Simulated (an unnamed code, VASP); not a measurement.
# Br in VASP and in the unnamed code

```
CELL_PARAMETERS angstrom
3.20385 1.84974 3.96696
-3.20385 1.84974 3.96696
0.00000 -3.69949 3.96696
ATOMIC_POSITIONS crystal
Br 0.18477 0.18477 0.18477
Br 0.81523 0.81523 0.81523
Br 0.50000 0.50000 0.50000
Br 0.00000 0.00000 0.00000
```

Alike in both runs: task relaxation of cell and atoms; functional PBE; k mesh 3 × 3 × 3; occupations gaussian, width 0.1 eV; no spin polarisation.

|  | VASP | unnamed code |
| --- | --- | --- |
| version | VASP 6.6.1 | unnamed code |
| potentials or method | VASP PAW PBE potentials, release 64 (Br) | scalar-relativistic, plane waves, PAW |
| plane-wave cutoff (eV) | 600 | 420 |
| valence electrons in the cell | 28 | 28 |

```tsv
	VASP	unnamed code	unnamed code less VASP
gap on the k mesh at the Fermi level, each at its own relaxed structure (eV)	none	none	-
relaxed volume (Å³/atom)	37.41	39.26	+1.841
relaxed length of the cell vector where the two differ most in proportion (Å)	6.270	6.468	+0.1976
```

A gap of «none» marks a metal or a gap that the smearing closes.

The k mesh is coarse, so the values compare programs but aren't converged.

Run times:

|  | VASP | unnamed code |
| --- | --- | --- |
| wall time | not given | 22 s |
| run on | 1 core | 1 thread |
| processor | Intel Xeon 8259CL | Arm Neoverse V2 |
| launch command | `mpirun -np 1 vasp_std > vasp.out` | `dft run input.yaml --threads 1 --pin off --max-ram 2560MiB --backend cpu --events-out ev --progress --plain --runs-dir out` |

Each time is that of a single run on a host shared with other jobs, which can slow it. The unnamed code's time covers its whole relaxation, of 16 steps. The unnamed code was a development build.
